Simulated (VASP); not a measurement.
# Hf8Si8HO31 (a cell with a defect) in VASP: single point with PBE

Aim: the single point of Hf8Si8HO31 (a cell with a defect) with PBE.

Program: VASP 6.6.1. These are calculated values, not measurements. Logs are shortened: lines on timing, memory, paths and dates and some standing lists are left out, and cuts for length are marked.

## (1) The cell of the first run

The cell holds a defect, 48 atoms: a = 6.572 Å, b = 6.572 Å, c = 11.926 Å, α = 90.00°, β = 90.00°, γ = 90.00°.

## (2) Single point, PBE, collinear spin, zero start

Contents of INCAR:

```
  PREC = Accurate
  ENCUT = 520
  EDIFF = 1E-6
  ISMEAR = 0
  SIGMA = 0.05
  LREAL = Auto
  LASPH = T
  NELM = 150
  ALGO = Normal
  ISIF = 2
  LWAVE = F
  LCHARG = T
  ISPIN = 2
  MAGMOM = 0 0 0 0 0 0 0 0 0 0 0 0 0 0 0 0 0 0 0 0 0 0 0 0 0 0 0 0 0 0 0 0 0 0 0 0 0 0 0 0 0 0 0 0 0 0 0 0
  LORBIT = 11
  LMAXMIX = 4
  GGA = PE
  LELF = T
  LVHAR = T
  NBANDS = 184
```

Contents of KPOINTS:

```
Automatic mesh
0
Gamma
  2 2 1
```

Contents of POSCAR:

```
Hf8Si8HO31
1.0
    6.5725000000      0.0000000000      0.0000000000
    0.0000000000      6.5725000000      0.0000000000
    0.0000000000      0.0000000000     11.9264000000
Hf Si H O
8 8 1 31
Direct
   -0.0000887903      0.4791288513      0.1200315007
    0.5002075611      0.0033597754      0.3769019063
   -0.0000487168      0.5043234842      0.6235098236
    0.4997472165     -0.0038315300      0.8749482903
   -0.0003661914     -0.0068898025     -0.0054305129
    0.0000872082      0.0086267794      0.5007789869
    0.4999393245      0.5001574980      0.2497162296
    0.4999784016      0.4989088452      0.7495551510
    0.4997842654     -0.0018886033      0.1249855497
   -0.0000483214      0.5082379107      0.3728159343
    0.4999825430      0.0002132274      0.6261625386
   -0.0000522953      0.4982224671      0.8739483871
    0.0004444166     -0.0117237042      0.2565528642
    0.4998923910      0.4973158202     -0.0006897030
   -0.0001606259      0.0009822216      0.7485284946
    0.4999645670      0.5028938751      0.4998352126
    0.0001919139      0.8010222587      0.1744500156
    0.5003618555      0.3189909338      0.4089326037
   -0.0001172305      0.8169429893      0.6582358336
    0.4998185569      0.3101138972      0.9105738431
    0.6862644664     -0.0094263530      0.0349917907
    0.1839321438      0.5028194413      0.2812894608
    0.6856403601      0.0024236321      0.5367372665
    0.1856747800      0.5014269335      0.7844140971
   -0.0001329800      0.1588857441      0.1558085168
    0.0000207563      0.1891108444      0.6601945006
    0.4997240879      0.6883144924      0.4099907020
    0.5001584351      0.6815567725      0.9085937411
    0.3132390372     -0.0096792489      0.0350236145
    0.3144737789      0.0024443282      0.5366881648
    0.8159788812      0.5034171874      0.2812483795
    0.8143023892      0.5011232803      0.7843865208
    0.5001513980      0.1866733327      0.2130613902
    0.0002387507      0.6933753842      0.4634251545
    0.4999454764      0.1849317103      0.7165779291
   -0.0000205062      0.6784558365      0.9680509352
    0.1881720189      0.0192815259      0.3447204488
    0.6856645012      0.4988447659      0.0891151949
    0.1859224267     -0.0041654952      0.8383024655
    0.6850196320      0.5015761271      0.5902742270
   -0.0003414892      0.3247800649      0.4655248862
    0.4996841116      0.8153567816      0.2167772928
   -0.0000434192      0.3096607371      0.9626382744
    0.4998086324      0.8136794768      0.7155032594
    0.3141107214      0.4989612755      0.0891048420
    0.8121668383      0.0180549887      0.3445474667
    0.3148038929      0.5012339421      0.5902053443
    0.8136428545     -0.0041788573      0.8382509769
```

Potentials or basis: VASP PAW PBE potentials, release 64 (Hf_pv, Si, H, O).

Run with:

```sh
cat potpaw_PBE.64/Hf_pv/POTCAR potpaw_PBE.64/Si/POTCAR potpaw_PBE.64/H/POTCAR potpaw_PBE.64/O/POTCAR > POTCAR
mpirun -np 1 vasp_std > vasp.out
```

OUTCAR:

```text
PREC = Accurate
   ENCUT = 520
   EDIFF = 1E-6
   ISMEAR = 0
   LREAL = Auto
   LASPH = T
   NELM = 150
   ISIF = 2
   ISPIN = 2
   LORBIT = 11
   GGA = PE

 ion  position               nearest neighbor table
   1  1.000  0.479  0.120-  45 2.10  38 2.10  25 2.15  43 2.18  17 2.21  36 2.24  31 2.28  22 2.28
                            12 2.94  10 3.02   5 3.53   7 3.63   7 3.63   5 3.69
   2  0.500  0.003  0.377-  46 2.09  37 2.09  27 2.11  18 2.11  23 2.26  30 2.26  42 2.27  33 2.30
                            11 2.97   9 3.00   7 3.60   6 3.60   6 3.60   7 3.64
   3  1.000  0.504  0.624-  19 2.10  47 2.11  40 2.11  26 2.12  41 2.22  32 2.27  24 2.27  34 2.28
                            12 2.99  10 2.99   6 3.57   8 3.61   8 3.61   6 3.62
   4  0.500  0.996  0.875-  28 2.11  20 2.11  39 2.11  48 2.11  44 2.25  35 2.26  21 2.27  29 2.27
                            11 2.97   9 2.98   5 3.58   5 3.58   8 3.59   8 3.63
   5  1.000  0.993  0.995-  36 2.09  43 2.12  21 2.12  29 2.12  25 2.21  48 2.23  39 2.23  15 2.93
                            13 3.12   1 3.53   4 3.58   4 3.58   1 3.69
   6  0.000  0.009  0.501-  30 2.11  23 2.11  34 2.12  41 2.12  37 2.24  46 2.24  26 2.24  19 2.26
                            13 2.92  15 2.96   3 3.57   2 3.60   2 3.60   3 3.62
   7  0.500  0.500  0.250-  33 2.11  42 2.11  22 2.11  31 2.11  18 2.24  38 2.27  45 2.27  27 2.28
                            16 2.98  14 2.99   2 3.60   1 3.63   1 3.63   2 3.64
   8  0.500  0.499  0.750-  35 2.10  24 2.11  32 2.11  44 2.11  28 2.24  40 2.26  47 2.26  20 2.29
                            16 2.98  14 2.98   4 3.59   3 3.61   3 3.61   4 3.63
   9  0.500  0.998  0.125-  33 1.62  42 1.63  21 1.63  29 1.63   4 2.98   2 3.00
  10  1.000  0.508  0.373-  34 1.63  22 1.63  31 1.63  41 1.64   3 2.99   1 3.02
  11  0.500  0.000  0.626-  30 1.62  23 1.62  35 1.62  44 1.62   4 2.97   2 2.97
  12  1.000  0.498  0.874-  32 1.62  24 1.62  43 1.63  36 1.63   1 2.94   3 2.99
  13  0.000  0.988  0.257-  17 1.57  37 1.63  46 1.63  25 1.64   6 2.92   5 3.12
  14  0.500  0.497  0.999-  20 1.62  28 1.62  45 1.62  38 1.62   8 2.98   7 2.99
  15  1.000  0.001  0.749-  19 1.62  26 1.62  39 1.63  48 1.63   5 2.93   6 2.96
  16  0.500  0.503  0.500-  27 1.62  18 1.62  47 1.63  40 1.63   8 2.98   7 2.98
  17  0.000  0.801  0.174-  13 1.57   1 2.21
  18  0.500  0.319  0.409-  16 1.62   2 2.11   7 2.24
  19  1.000  0.817  0.658-  15 1.62   3 2.10   6 2.26
  20  0.500  0.310  0.911-  14 1.62   4 2.11   8 2.29
  21  0.686  0.991  0.035-   9 1.63   5 2.12   4 2.27
  22  0.184  0.503  0.281-  10 1.63   7 2.11   1 2.28
  23  0.686  0.002  0.537-  11 1.62   6 2.11   2 2.26
[... 23 lines left out ...]
  47  0.315  0.501  0.590-  16 1.63   3 2.11   8 2.26
  48  0.814  0.996  0.838-  15 1.63   4 2.11   5 2.23

  LATTYP: Found a simple tetragonal cell.
 ALAT       =     6.5725000000
 C/A-ratio  =     1.8145910993

  Lattice vectors:

 A1 = (   6.5725000000,   0.0000000000,   0.0000000000)
 A2 = (   0.0000000000,   6.5725000000,   0.0000000000)
 A3 = (   0.0000000000,   0.0000000000,  11.9264000000)

Analysis of symmetry for initial positions (statically):
=====================================================================
 Subroutine PRICEL returns:
 Original cell was already a primitive cell.

 Routine SETGRP: Setting up the symmetry group for a
 simple tetragonal supercell.

 Subroutine GETGRP returns: Found  1 space group operations
 (whereof  1 operations were pure point group operations)
 out of a pool of 16 trial point group operations.

The static configuration has the point symmetry C_1 .

Analysis of symmetry for dynamics (positions and initial velocities):
=====================================================================
 Subroutine PRICEL returns:
 Original cell was already a primitive cell.

 Routine SETGRP: Setting up the symmetry group for a
 simple tetragonal supercell.

 Subroutine GETGRP returns: Found  1 space group operations
 (whereof  1 operations were pure point group operations)
 out of a pool of 16 trial point group operations.

The dynamic configuration has the point symmetry C_1 .

Analysis of structural, dynamic, and magnetic symmetry:
=====================================================================
 Subroutine PRICEL returns:
 Original cell was already a primitive cell.

 Routine SETGRP: Setting up the symmetry group for a
 simple tetragonal supercell.

 Subroutine GETGRP returns: Found  1 space group operations
 (whereof  1 operations were pure point group operations)
 out of a pool of 16 trial point group operations.

The overall configuration has the point symmetry C_1 .
[... 159 lines left out ...]
   NGXF,Y,Z  is equivalent  to a cutoff of  25.29, 25.29, 25.09 a.u.
 SYSTEM =  unknown system
   PREC   = accura    normal or accurate (medium, high low for compatibility)
   ISTART =      0    job   : 0-new  1-cont  2-samecut
   ICHARG =      2    charge: 1-file 2-atom 10-const
   ISPIN  =      2    spin polarized calculation?
   LNONCOLLINEAR =      F non collinear calculations
   LSORBIT =      F    spin-orbit coupling
   LASPH  =      T    aspherical Exc in radial PAW
   ENCUT  =  520.0 eV  38.22 Ry    6.18 a.u.  12.22 12.22 22.18*2*pi/ulx,y,z
   NELM   =    150;   NELMIN=  2; NELMDL= -5     # of ELM steps
   EDIFF  = 0.1E-05   stopping-criterion for ELM
   LREAL  =      T    real-space projection
   EDIFFG = 0.1E-04   stopping-criterion for IOM
   NSW    =      0    number of steps for IOM
[... 5 lines left out ...]
   TEBEG  =    0.0;   TEEND  =   0.0 temperature during run
   PSTRESS=    0.0 pullay stress
   NELECT =     299.0000    total number of electrons
   NUPDOWN=      -1.0000    fix difference up-down
   EMIN   =  10.00;   EMAX   =-10.00  energy-range for DOS
   EFERMI =   0.00;   METHOD = LEGACY
   ISMEAR =     0;   SIGMA  =   0.05  broadening in eV -4-tet -1-fermi 0-gaus
   EFERMI_NEDOS =   21; number of points for ismear=-14 and -15
   IALGO  =     38    algorithm
   IMIX   =      4    mixing-type and parameters
     AMIX     =   0.40;   BMIX     =  1.00
     AMIX_MAG =   1.60;   BMIX_MAG =  1.00
  volume/ion in A,a.u.               =      10.73        72.43
  Fermi-wavevector in a.u.,A,eV,Ry     =   1.365552  2.580520 25.371238  1.864733
  Thomas-Fermi vector in A             =   2.491771
   LORBIT       =     11    0 simple, 1 ext, 2 COOP (PROOUT), +10 PAW based schemes
   GGA     = PE    functional components
   LHFCALC =     F    Hartree Fock is set to
   AEXX    =    0.0000 exact exchange contribution
   IVDW    =     0    specifies the selected vdW correction
   LEPSILON=     F    determine dielectric tensor
   LRPA    =     F    only Hartree local field effects (RPA)
 spin polarized calculation
 Gauss-broadening in eV      SIGMA  =   0.05
  energy-cutoff  :      520.00
  volume of cell :      515.19
 maximum number of plane-waves:     13852
 NGX is ok and might be reduce to    50
   NGX = 25   NGY = 25   NGZ = 45

 number of electron     298.9999976 magnetization      -0.0000179

 number of electron     298.9999976 magnetization       0.0000000

 Free energy of the ion-electron system (eV)
  ---------------------------------------------------
  ext. energy  EPLUGINS =         0.00000000
  ---------------------------------------------------
  free energy    TOTEN  =      -425.90717051 eV

  energy without entropy =     -425.90716786  energy(sigma->0) =     -425.90716919

 E-fermi :   8.0827     XC(G=0): -11.0435

 val. band max:        7.9339922076   @ k =   0.5000   0.5000   0.0000
 cond. band min:       8.2345328552   @ k =   0.0000   0.0000   0.0000
 fundamental gap:      0.3005406476
 Fermi energy:         8.0827169799

 spin component 1

 k-point     1 :       0.0000    0.0000    0.0000
  band No.  band energies     occupation
      1     -26.1034      1.00000
      2     -26.0838      1.00000
      3     -26.0736      1.00000
      4     -26.0692      1.00000
      5     -26.0403      1.00000
      6     -26.0191      1.00000
[... 645 lines left out ...]
    160       9.6285      0.00000
    161       9.7479      0.00000
 Fermi energy:         8.0827169799

 spin component 2

 k-point     1 :       0.0000    0.0000    0.0000
  band No.  band energies     occupation
      1     -26.1034      1.00000
      2     -26.0838      1.00000
      3     -26.0736      1.00000
      4     -26.0692      1.00000
      5     -26.0403      1.00000
      6     -26.0191      1.00000
[... 645 lines left out ...]
    160       9.6285      0.00000
    161       9.7479      0.00000
 [bands above 161 left out]

------------------------ aborting loop because EDIFF is reached ----------------------------------------

  FORCE on cell =-STRESS in cart. coord.  units (eV):
  Direction    XX          YY          ZZ          XY          YZ          ZX
  --------------------------------------------------------------------------------------
  -------------------------------------------------------------------------------------
  Total       17.0012548     16.1446649     26.5934594     -0.0043855      2.4142017      0.0505159
  in kB       52.8714228     50.2075531     82.7017800     -0.0136384      7.5078151      0.1570972
  external PRESSURE =      61.9269186 kB  Pullay stress =       0.0000000 kB

 VOLUME and BASIS-vectors are now :
 -----------------------------------------------------------------------------
  energy-cutoff  :      520.00
  volume of cell :      515.19
      direct lattice vectors                 reciprocal lattice vectors
     6.572500000  0.000000000  0.000000000     0.152149106  0.000000000  0.000000000
     0.000000000  6.572500000  0.000000000     0.000000000  0.152149106  0.000000000
     0.000000000  0.000000000 11.926400000     0.000000000  0.000000000  0.083847599

 POSITION                                       TOTAL-FORCE (eV/Angst)
 -----------------------------------------------------------------------------------
      6.57192      3.14907      1.43154        -0.007512     -0.309767     -0.067931
      3.28761      0.02208      4.49508        -0.005276     -0.010363      0.037112
      6.57218      3.31467      7.43623         0.001363     -0.023693      0.025086
      3.28459      6.54732     10.43498         0.001004     -0.004382     -0.010089
      6.57009      6.52722     11.86163         0.012957      0.157863     -0.072086
      0.00057      0.05670      5.97249        -0.002156      0.037028      0.053316
[... 40 lines left out ...]
      2.06905      3.29436      7.03903        -0.136800      0.005839      0.140684
      5.34767      6.54503      9.99732        -0.101708      0.014037      0.170408
 -----------------------------------------------------------------------------------
    total drift:                               -0.005656     -0.020803     -0.009555

  FREE ENERGIE OF THE ION-ELECTRON SYSTEM (eV)
  ---------------------------------------------------
  free  energy   TOTEN  =      -425.9071705122 eV

  energy  without entropy=     -425.9071678579  energy(sigma->0) =     -425.90716919

 total charge

# of ion       s       p       d       tot
------------------------------------------
    1        0.279   6.538   1.445   8.262
    2        0.291   6.601   1.402   8.293
    3        0.291   6.601   1.380   8.272
    4        0.290   6.600   1.381   8.272
    5        0.289   6.577   1.441   8.307
    6        0.292   6.607   1.387   8.286
[... 40 lines left out ...]
   47        1.557   3.624   0.000   5.180
   48        1.557   3.626   0.000   5.182
--------------------------------------------------
tot         56.595 173.093  11.191 240.879

 magnetization (x)

# of ion       s       p       d       tot
------------------------------------------
    1        0.000   0.000   0.000   0.000
    2       -0.000  -0.000  -0.000  -0.000
    3        0.000   0.000   0.000   0.000
    4        0.000   0.000   0.000   0.000
    5       -0.000  -0.000  -0.000  -0.000
    6       -0.000   0.000  -0.000  -0.000
[... 40 lines left out ...]
   47        0.000  -0.000   0.000  -0.000
   48       -0.000  -0.000   0.000  -0.000
--------------------------------------------------
tot          0.000  -0.000  -0.000   0.000
```

Run time: 21 min. Hardware: 1 thread of Intel Xeon Platinum 8488C (Sapphire Rapids), shared host; peak memory 0.98 GiB.

Results:

```
Free energy                                           : -425.9072 eV
Pressure                                              : 6.2 GPa
Largest force                                         : 0.359 eV/Å
Net moment                                            : 0.00 μB per cell
Valence electrons inside the program's atomic spheres : Hf 8.26, 8.29, 8.27, 8.31, 8.28 (each value once); Si 1.69, 1.68, 1.70 (each value once); H 0.59; O 5.18, 5.19, 5.17, 5.16 (each value once)
```

Forces in eV/Å, atoms in the order of the input:
```
Hf  -0.008 -0.310 -0.068
Hf  -0.005 -0.010  0.037
Hf   0.001 -0.024  0.025
Hf   0.001 -0.004 -0.010
Hf   0.013  0.158 -0.072
Hf  -0.002  0.037  0.053
Hf   0.001  0.001 -0.027
Hf  -0.003  0.005 -0.005
Si  -0.003 -0.001  0.022
Si  -0.003 -0.118  0.011
Si   0.004  0.006  0.008
Si   0.008 -0.044  0.083
Si  -0.011  0.355  0.050
Si   0.002 -0.004  0.030
Si   0.000  0.009 -0.012
Si  -0.001 -0.005 -0.011
H    0.003 -0.150 -0.152
O   -0.003 -0.154 -0.159
O    0.001 -0.134 -0.151
O    0.001 -0.164 -0.136
O    0.161 -0.021 -0.145
O    0.144  0.036 -0.066
O    0.143 -0.008 -0.138
O    0.155  0.010 -0.159
O    0.004  0.010  0.031
O   -0.001  0.128 -0.161
O    0.003  0.153 -0.128
O   -0.005  0.157 -0.152
O   -0.159 -0.013 -0.144
O   -0.147 -0.005 -0.133
O   -0.136  0.031 -0.062
O   -0.162  0.016 -0.158
O   -0.004  0.146  0.145
O   -0.003  0.166  0.075
O   -0.002  0.132  0.134
O   -0.005  0.357  0.027
O    0.068 -0.142  0.150
O    0.104 -0.008  0.122
O    0.108  0.013  0.170
O    0.141  0.008  0.137
O   -0.001 -0.148  0.136
O    0.002 -0.122  0.132
O   -0.002 -0.090 -0.059
O    0.001 -0.134  0.142
O   -0.101 -0.011  0.122
O   -0.067 -0.130  0.153
O   -0.137  0.006  0.141
O   -0.102  0.014  0.170
```

Caveat: the k points lie up to 0.53 Å⁻¹ apart; no moment was typed at the start, so none could form; spin-orbit coupling is left out, which moves the levels of the heavy elements.
